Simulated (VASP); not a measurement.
# AlN (P6_3mc) in VASP: notebook

The runs below take AlN through single point, relaxation of cell and atoms, with PBE.

Everything below comes from runs of VASP 6.6.1. Logs are shortened: lines on timing, memory, paths and dates and some standing lists are left out, and cuts for length are marked.

## 1. The cell of the first run

It takes space group P6_3mc (No. 186, hexagonal). Conventional cell: a = 3.130 Å, b = 3.130 Å, c = 5.018 Å, α = 90.00°, β = 90.00°, γ = 120.00°. Within 2.5 Å of Al (site symmetry 3m) lie 4 N at 1.90 to 1.91 Å. Within 2.5 Å of N (site symmetry 3m) lie 4 Al at 1.90 to 1.91 Å.

## 2. Single point, PBE

Input file INCAR:

```
SYSTEM = AlN
PREC = Accurate ; ENCUT = 600
EDIFF = 1E-6 ; ISMEAR = 0
SIGMA = 0.02 ; LREAL = .False.
LASPH = .True. ; NELM = 120
ALGO = Normal ; ISIF = 2
LWAVE = .False. ; LCHARG = .False.
GGA = PE ; NBANDS = 16
GGA_COMPAT = .False.
```

Input file KPOINTS:

```
regular mesh
0
Gamma
  12 12 6
  0 0 0
```

Input file POSCAR:

```
AlN
1.0
    3.1302352994      0.0000000000      0.0000000000
   -1.5651176497      2.7108632891      0.0000000000
    0.0000000000      0.0000000000      5.0178952398
Al N
2 2
Direct
    0.3333333333      0.6666666667     -0.0033061498
    0.6666666667      0.3333333333      0.4966938502
    0.3333333333      0.6666666667      0.3783061498
    0.6666666667      0.3333333333      0.8783061498
```

Potentials or basis: VASP PAW PBE potentials, release 64 (Al, N).

Started as:

```console
cat potpaw_PBE.64/Al/POTCAR potpaw_PBE.64/N/POTCAR > POTCAR
mpirun -np 1 vasp_std > vasp.out
```

OUTCAR:

```text
SYSTEM = AlN
   PREC = Accurate
   ENCUT = 600
   EDIFF = 1E-6
   ISMEAR = 0
   LREAL = .False.
   LASPH = .True.
   NELM = 120
   ISIF = 2
   GGA = PE

 ion  position               nearest neighbor table
   1  0.333  0.667  0.997-   4 1.90   4 1.90   4 1.90   3 1.91   2 3.09   2 3.09   2 3.09   2 3.09
                             2 3.09   2 3.09
   2  0.667  0.333  0.497-   3 1.90   3 1.90   3 1.90   4 1.91   1 3.09   1 3.09   1 3.09   1 3.09
                             1 3.09   1 3.09
   3  0.333  0.667  0.378-   2 1.90   2 1.90   2 1.90   1 1.91
   4  0.667  0.333  0.878-   1 1.90   1 1.90   1 1.90   2 1.91

  LATTYP: Found a hexagonal cell.
 ALAT       =     3.1302352994
 C/A-ratio  =     1.6030409090

  Lattice vectors:

 A1 = (   3.1302352994,   0.0000000000,   0.0000000000)
 A2 = (  -1.5651176497,   2.7108632891,   0.0000000000)
 A3 = (   0.0000000000,   0.0000000000,   5.0178952398)

Analysis of symmetry for initial positions (statically):
=====================================================================
 Subroutine PRICEL returns:
 Original cell was already a primitive cell.

 Routine SETGRP: Setting up the symmetry group for a
 hexagonal supercell.

 Subroutine GETGRP returns: Found 12 space group operations
 (whereof  6 operations were pure point group operations)
 out of a pool of 24 trial point group operations.

The static configuration has the point symmetry C_3v.
 The point group associated with its full space group is C_6v.

Analysis of symmetry for dynamics (positions and initial velocities):
=====================================================================
 Subroutine PRICEL returns:
 Original cell was already a primitive cell.

 Routine SETGRP: Setting up the symmetry group for a
 hexagonal supercell.

 Subroutine GETGRP returns: Found 12 space group operations
 (whereof  6 operations were pure point group operations)
 out of a pool of 24 trial point group operations.

The dynamic configuration has the point symmetry C_3v.
 The point group associated with its full space group is C_6v.

 Subroutine INISYM returns: Found 12 space group operations
 (whereof  6 operations are pure point group operations),
 and found     1 'primitive' translations

----------------------------------------------------------------------------------------

                                     Primitive cell

  volume of cell :      42.5801

  direct lattice vectors                    reciprocal lattice vectors
     3.130235299  0.000000000  0.000000000     0.319464802  0.184443089  0.000000000
    -1.565117650  2.710863289  0.000000000     0.000000000  0.368886179  0.000000000
     0.000000000  0.000000000  5.017895240     0.000000000  0.000000000  0.199286743

  length of vectors
     3.130235299  3.130235299  5.017895240     0.368886179  0.368886179  0.199286743

  position of ions in fractional coordinates (direct lattice)
     0.333333333  0.666666667  0.996693850
     0.666666667  0.333333333  0.496693850
     0.333333333  0.666666667  0.378306150
     0.666666667  0.333333333  0.878306150

  ion indices of the primitive-cell ions
   primitive index   ion index
                 1           1
                 2           2
                 3           3
                 4           4

----------------------------------------------------------------------------------------

 KPOINTS: regular mesh

Automatic generation of k-mesh.
 Grid dimensions read from file:
 generate k-points for:   12   12    6

 Generating k-lattice:

  Cartesian coordinates                     Fractional coordinates (reciprocal lattice)
     0.026622067  0.015370257  0.000000000     0.083333333  0.000000000  0.000000000
     0.000000000  0.030740515  0.000000000     0.000000000  0.083333333  0.000000000
     0.000000000  0.000000000  0.033214457     0.000000000  0.000000000  0.166666667

  Length of vectors
     0.030740515  0.030740515  0.033214457

  Shift w.r.t. Gamma in fractional coordinates (k-lattice)
     0.000000000  0.000000000  0.000000000

 Subroutine IBZKPT returns following result:
 ===========================================

 Found     76 irreducible k-points:

 Following reciprocal coordinates:
            Coordinates               Weight
  0.000000  0.000000  0.000000      1.000000
  0.083333  0.000000  0.000000      6.000000
  0.166667  0.000000  0.000000      6.000000
  0.250000  0.000000  0.000000      6.000000
  0.333333  0.000000  0.000000      6.000000
  0.416667  0.000000  0.000000      6.000000
[... 16 lines left out ...]
  0.250000  0.000000  0.166667     12.000000
  0.333333  0.000000  0.166667     12.000000
 [... further k-points ...]
   k-points           NKPTS =     76   k-points in BZ     NKDIM =     76   number of bands    NBANDS=     16
   number of dos      NEDOS =    301   number of ions     NIONS =      4
   total plane-waves  NPLWV =  31360
   dimension x,y,z NGX =    28 NGY =   28 NGZ =   40
   dimension x,y,z NGXF=    56 NGYF=   56 NGZF=   80
   ions per type =               2   2
   NGX,Y,Z   is equivalent  to a cutoff of  14.87, 14.87, 13.25 a.u.
   NGXF,Y,Z  is equivalent  to a cutoff of  29.74, 29.74, 26.50 a.u.
 SYSTEM =  AlN
   PREC   = accura    normal or accurate (medium, high low for compatibility)
   ISTART =      0    job   : 0-new  1-cont  2-samecut
   ICHARG =      2    charge: 1-file 2-atom 10-const
   ISPIN  =      1    spin polarized calculation?
   LNONCOLLINEAR =      F non collinear calculations
   LSORBIT =      F    spin-orbit coupling
   LASPH  =      T    aspherical Exc in radial PAW
   ENCUT  =  600.0 eV  44.10 Ry    6.64 a.u.   6.25  6.25 10.02*2*pi/ulx,y,z
   NELM   =    120;   NELMIN=  2; NELMDL= -5     # of ELM steps
   EDIFF  = 0.1E-05   stopping-criterion for ELM
   LREAL  =      F    real-space projection
   EDIFFG = 0.1E-04   stopping-criterion for IOM
   NSW    =      0    number of steps for IOM
   IBRION =     -1    ionic relax: 0-MD 1-quasi-New 2-CG
   NFREE  =      0    steps in history (QN), initial steepest desc. (CG)
   ISIF   =      2    stress and relaxation
   ISYM   =      2    0-nonsym 1-usesym 2-fastsym
   POTIM  = 0.5000    time-step for ionic-motion
   TEBEG  =    0.0;   TEEND  =   0.0 temperature during run
   PSTRESS=    0.0 pullay stress
   NELECT =      16.0000    total number of electrons
   NUPDOWN=      -1.0000    fix difference up-down
   EMIN   =  10.00;   EMAX   =-10.00  energy-range for DOS
   EFERMI =   0.00;   METHOD = LEGACY
   ISMEAR =     0;   SIGMA  =   0.02  broadening in eV -4-tet -1-fermi 0-gaus
   EFERMI_NEDOS =   21; number of points for ismear=-14 and -15
   IALGO  =     38    algorithm
   IMIX   =      4    mixing-type and parameters
     AMIX     =   0.40;   BMIX     =  1.00
     AMIX_MAG =   1.60;   BMIX_MAG =  1.00
  volume/ion in A,a.u.               =      10.65        71.84
  Fermi-wavevector in a.u.,A,eV,Ry     =   1.181352  2.232432 18.988199  1.395593
  Thomas-Fermi vector in A             =   2.317627
   LORBIT       =      0    0 simple, 1 ext, 2 COOP (PROOUT), +10 PAW based schemes
   GGA     = PE    functional components
   LHFCALC =     F    Hartree Fock is set to
   AEXX    =    0.0000 exact exchange contribution
   IVDW    =     0    specifies the selected vdW correction
   LEPSILON=     F    determine dielectric tensor
   LRPA    =     F    only Hartree local field effects (RPA)
 non-spin polarized calculation
 Gauss-broadening in eV      SIGMA  =   0.02
  energy-cutoff  :      600.00
  volume of cell :       42.58
 maximum number of plane-waves:      1448
 NGX is ok and might be reduce to    28
   NGX = 13   NGY = 13   NGZ = 21

 number of electron      16.0000001 magnetization

 Free energy of the ion-electron system (eV)
  ---------------------------------------------------
  ext. energy  EPLUGINS =         0.00000000
  ---------------------------------------------------
  free energy    TOTEN  =       -29.78353711 eV

  energy without entropy =      -29.78353711  energy(sigma->0) =      -29.78353711

 E-fermi :   6.1332     XC(G=0): -10.8271

 val. band max:        5.9655228829   @ k =   0.0000   0.0000   0.0000
 cond. band min:      10.0078726468   @ k =   0.0000   0.0000   0.0000
 fundamental gap:      4.0423497639
 Fermi energy:         6.1331505789

 k-point     1 :       0.0000    0.0000    0.0000
  band No.  band energies     occupation
      1      -9.1040      2.00000
      2      -7.0214      2.00000
      3       0.0589      2.00000
      4       5.1181      2.00000
      5       5.1181      2.00000
      6       5.7609      2.00000
[... 8 lines left out ...]
     15      18.9291      0.00000
     16      18.9291      0.00000

 k-point     2 :       0.0833    0.0000    0.0000
  band No.  band energies     occupation
      1      -9.0173      2.00000
      2      -6.9723      2.00000
      3       0.1627      2.00000
      4       4.7096      2.00000
      5       5.0035      2.00000
      6       5.3457      2.00000
[... 8 lines left out ...]
     15      18.9475      0.00000
     16      19.0071      0.00000

 k-point     3 :       0.1667    0.0000    0.0000
  band No.  band energies     occupation
      1      -8.7650      2.00000
      2      -6.8381      2.00000
      3       0.4688      2.00000
      4       3.7149      2.00000
      5       4.4741      2.00000
      6       4.7334      2.00000
[... 8 lines left out ...]
     15      18.1891      0.00000
     16      18.6486      0.00000

 k-point     4 :       0.2500    0.0000    0.0000
  band No.  band energies     occupation
      1      -8.3725      2.00000
      2      -6.6608      2.00000
      3       0.9585      2.00000
      4       2.5572      2.00000
      5       3.5210      2.00000
      6       4.4225      2.00000
[... 8 lines left out ...]
     15      17.8726      0.00000
     16      19.1085      0.00000

 k-point     5 :       0.3333    0.0000    0.0000
  band No.  band energies     occupation
      1      -7.8922      2.00000
      2      -6.5132      2.00000
      3       1.5082      2.00000
      4       1.6163      2.00000
      5       2.6727      2.00000
      6       4.1522      2.00000
[... 8 lines left out ...]
     15      17.8609      0.00000
     16      20.1800      0.00000

 k-point     6 :       0.4167    0.0000    0.0000
  band No.  band energies     occupation
      1      -7.4249      2.00000
      2      -6.4764      2.00000
      3       0.8340      2.00000
      4       2.0499      2.00000
      5       2.2966      2.00000
      6       3.9723      2.00000
[... 8 lines left out ...]
     15      18.3752      0.00000
     16      20.9600      0.00000
[... 267 lines left out ...]
 k-point    21 :       0.0833    0.0000    0.1667
  band No.  band energies     occupation
      1      -8.9147      2.00000
      2      -7.1663      2.00000
      3       0.5087      2.00000
      4       4.7536      2.00000
      5       5.0188      2.00000
      6       5.0495      2.00000
[... 8 lines left out ...]
     15      18.4990      0.00000
     16      18.6730      0.00000

 k-point    22 :       0.1667    0.0000    0.1667
  band No.  band energies     occupation
      1      -8.6662      2.00000
      2      -7.0154      2.00000
      3       0.7608      2.00000
      4       3.7786      2.00000
      5       4.2464      2.00000
      6       4.7896      2.00000
[... 8 lines left out ...]
     15      18.2992      0.00000
     16      18.7483      0.00000

 k-point    23 :       0.2500    0.0000    0.1667
  band No.  band energies     occupation
      1      -8.2810      2.00000
      2      -6.8092      2.00000
      3       1.0983      2.00000
      4       2.7155      2.00000
      5       3.3497      2.00000
      6       4.4877      2.00000
[... 8 lines left out ...]
     15      18.1484      0.00000
     16      19.1646      0.00000

 k-point    24 :       0.3333    0.0000    0.1667
  band No.  band energies     occupation
      1      -7.8125      2.00000
      2      -6.6210      2.00000
      3       1.1232      2.00000
      4       2.0699      2.00000
      5       2.6715      2.00000
      6       4.2234      2.00000
[... 8 lines left out ...]
     15      18.1872      0.00000
     16      20.0821      0.00000

 [... further k-points ...]
[... 5 lines left out ...]
  --------------------------------------------------------------------------------------
  -------------------------------------------------------------------------------------
  Total       -0.1015320     -0.1015320     -0.0951933      0.0000000      0.0000000      0.0000000
  in kB       -3.8203862     -3.8203862     -3.5818761      0.0000000      0.0000000      0.0000000
  external PRESSURE =      -3.7408828 kB  Pullay stress =       0.0000000 kB

 VOLUME and BASIS-vectors are now :
 -----------------------------------------------------------------------------
  energy-cutoff  :      600.00
  volume of cell :       42.58
      direct lattice vectors                 reciprocal lattice vectors
     3.130235299  0.000000000  0.000000000     0.319464802  0.184443089  0.000000000
    -1.565117650  2.710863289  0.000000000     0.000000000  0.368886179  0.000000000
     0.000000000  0.000000000  5.017895240     0.000000000  0.000000000  0.199286743

 POSITION                                       TOTAL-FORCE (eV/Angst)
 -----------------------------------------------------------------------------------
     -0.00000      1.80724      5.00131         0.000000     -0.000000      0.004765
      1.56512      0.90362      2.49236         0.000000      0.000000      0.004765
     -0.00000      1.80724      1.89830        -0.000000      0.000000     -0.004765
      1.56512      0.90362      4.40725        -0.000000     -0.000000     -0.004765
 -----------------------------------------------------------------------------------
    total drift:                               -0.000000      0.000000      0.000450

  FREE ENERGIE OF THE ION-ELECTRON SYSTEM (eV)
  ---------------------------------------------------
  free  energy   TOTEN  =       -29.7835371122 eV

  energy  without entropy=      -29.7835371122  energy(sigma->0) =      -29.78353711
```

Run time: 93 s. Hardware: 1 thread of Intel Xeon 8259CL, shared host; peak memory 0.2 GiB.

What came out:

| Quantity | Value |
| --- | --- |
| Free energy | -29.7835 eV |
| Pressure | -0.4 GPa |
| Largest force | 0.005 eV/Å |
| Band gap on the k mesh | 4.04 eV, direct |

Forces on the atoms (eV/Å):
```
Al   0.000  0.000  0.005
Al   0.000  0.000  0.005
N    0.000  0.000 -0.005
N    0.000  0.000 -0.005
```

Levels at points of the mesh, in eV from the valence-band top:
| k point | band 5 | band 6 | band 7 | band 8 | band 9 | band 10 | band 11 | band 12 |
| --- | --- | --- | --- | --- | --- | --- | --- | --- |
| (0.00, 0.00, 0.00) | -0.85 | -0.20 | -0.20 | 0.00 | 4.04 | 6.51 | 10.46 | 11.03 |
| (0.50, 0.00, 0.00) | -3.30 | -2.06 | -1.74 | -0.68 | 5.76 | 5.76 | 8.02 | 10.14 |
| (0.00, 0.00, 0.50) | -0.54 | -0.54 | -0.54 | -0.54 | 6.31 | 6.31 | 10.16 | 10.16 |
| (0.50, 0.00, 0.50) | -1.44 | -1.44 | -1.35 | -1.35 | 5.24 | 5.24 | 9.14 | 9.14 |

## 3. Relaxation of cell and atoms, PBE

This run uses another cell than the first one, of 10.67 Å³/atom, 1.002 times its volume.

Input file INCAR:

```
SYSTEM = AlN
  ALGO = Normal
  EDIFF = 1E-7
  EDIFFG = -0.01
  ENCUT = 600
  GGA = PE
  GGA_COMPAT = .FALSE.
  IBRION = 2
  ISIF = 3
  ISMEAR = 0
  LASPH = .TRUE.
  LCHARG = .FALSE.
  LREAL = .FALSE.
  LWAVE = .FALSE.
  NELM = 120
  NELMIN = 4
  NSW = 80
  PREC = Accurate
  SIGMA = 0.02
```

Input file KPOINTS:

```
k-points
0
G
  12 12 6
  0 0 0
```

Input file POSCAR:

```
AlN
1.0
    3.1334680022      0.0000000000      0.0000000000
   -1.5667340011      2.7136628919      0.0000000000
    0.0000000000      0.0000000000      5.0180377831
Al N
2 2
Direct
    0.3333333333      0.6666666667     -0.0035481154
    0.6666666667      0.3333333333      0.4964518846
    0.3333333333      0.6666666667      0.3785481154
    0.6666666667      0.3333333333      0.8785481154
```

Potentials or basis: VASP PAW PBE potentials, release 64 (Al, N).

Started as:

```console
cat potpaw_PBE.64/Al/POTCAR potpaw_PBE.64/N/POTCAR > POTCAR
mpirun -np 1 vasp_std > vasp.out
```

Run time: 2.5 min. Hardware: 1 thread of Intel Xeon 8259CL, shared host; peak memory 0.2 GiB.

Results (log left out):

| Item | Value |
| --- | --- |
| Free energy | -29.7837 eV |
| Relaxed volume | 10.62 Å³/atom |
| Relaxed cell | a = 3.129 Å, b = 3.129 Å, c = 5.012 Å, α = 90.00°, β = 90.00°, γ = 120.00° |
| Space group after relaxing (to 0.05 Å) | P6_3mc (No. 186) |
| Energy gained by relaxing | 0.1 meV/atom |
| Ionic steps | 3 |
| Pressure after relaxing | 0.0 GPa |
| Largest force after relaxing | 0.010 eV/Å |
| Band gap on the k mesh | 4.06 eV, direct |

Forces in eV/Å, atoms in the order of the input:
```
Al   0.000  0.000  0.010
Al   0.000  0.000  0.010
N    0.000  0.000 -0.010
N    0.000  0.000 -0.010
```

Stress tensor (GPa, compression positive):
```
-0.01  0.00  0.00
 0.00 -0.01  0.00
 0.00  0.00  0.13
```

Step by step:
```csv
step,energy change (eV),largest force (eV/Å),pressure (GPa),volume (Å³)
1,0.0000,0.0236,-0.80,42.67
2,-0.0002,0.0014,0.70,42.34
3,-0.0005,0.0097,0.04,42.48
```

Final structure:
```
Al N
1.0
     3.12866    0.00000    0.00000
    -1.56433    2.70950    0.00000
     0.00000    0.00000    5.01163
Al N
2 2
Direct
  0.33333 0.66667 0.99658
  0.66667 0.33333 0.49658
  0.33333 0.66667 0.37842
  0.66667 0.33333 0.87842
```

Levels at points of the mesh, in eV from the valence-band top:
```tsv
k point	band 6	band 7	band 8	band 9	band 10	band 11
(0.00, 0.00, 0.00)	-0.21	-0.21	0.00	4.06	6.51	10.47
(0.50, 0.00, 0.00)	-2.07	-1.75	-0.69	5.76	5.77	8.03
(0.00, 0.00, 0.50)	-0.55	-0.55	-0.55	6.32	6.32	10.18
(0.50, 0.00, 0.50)	-1.45	-1.35	-1.35	5.25	5.25	9.15
```
